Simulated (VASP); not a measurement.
Write the native input for VASP 6.6.1 that does the following.

| Property | Result |
| --- | --- |
| Task | single point |
| Functional | r2SCAN |
| Potentials or basis | VASP PAW PBE potentials, release 64 (Ca_sv) |
| Cutoff | 520 eV |
| k mesh | 9 × 9 × 12 |
| Occupations | gaussian, width 0.1 eV |
| Spin | no spin polarisation |
| Dipole correction | no |
| Further INCAR settings | ALGO = Normal; EDIFF = 1e-06; NBANDS = 11; ISYM = 0 |

The system is Ca.

```
Ca
1.0
     3.93775    0.00000    0.00000
     0.00000    3.93775    0.00000
     1.96887    1.96887    2.78441
Ca
1
Direct
  0.00000 0.00000 0.00000
```

One way to write it, as run:

POSCAR

```
Ca
1.0
    3.9377488677      0.0000000000      0.0000000000
    0.0000000000      3.9377488677      0.0000000000
    1.9688744339      1.9688744339      2.7844089270
Ca
1
Direct
    0.0000000000      0.0000000000      0.0000000000
```

INCAR.step1

```
SYSTEM = Ca
PREC = Accurate ; ENCUT = 520
ISMEAR = 0 ; SIGMA = 0.1
LREAL = .FALSE. ; LASPH = .TRUE.
NELM = 80 ; ISYM = 0
NBANDS = 11 ; GGA = PE
ALGO = Normal ; EDIFF = 1E-4
LWAVE = .TRUE. ; LCHARG = .FALSE.
```

INCAR.step2

```
SYSTEM = Ca
PREC = Accurate ; ENCUT = 520
EDIFF = 1E-6 ; ISMEAR = 0
SIGMA = 0.1 ; LREAL = .FALSE.
LASPH = .TRUE. ; NELM = 80
ALGO = Normal ; ISIF = 2
LWAVE = .FALSE. ; LCHARG = .FALSE.
METAGGA = R2SCAN ; LMIXTAU = .TRUE.
ISYM = 0 ; NBANDS = 11
ISTART = 1
```

KPOINTS

```
regular mesh
0
G
  9 9 12
  0 0 0
```

Potentials or basis: VASP PAW PBE potentials, release 64 (Ca_sv).

Command:

```sh
$ cat potpaw_PBE.64/Ca_sv/POTCAR > POTCAR
$ cp INCAR.step1 INCAR
$ mpirun -np 1 vasp_std > vasp.out
$ cp INCAR.step2 INCAR
$ mpirun -np 1 vasp_std > vasp.out
```

Results of the run:

```
Pressure               : 0.0 GPa
Band gap on the k mesh : zero (bands 5 and 6 overlap by 0.52 eV)
```

Caveat: the PAW data sets were made with another functional, which shifts forces and pressure a little.

It took 11 min on 1 thread of Intel(R) Xeon(R) Platinum 8488C (Sapphire Rapids), with other jobs on the host, peak memory 0.36 GiB.
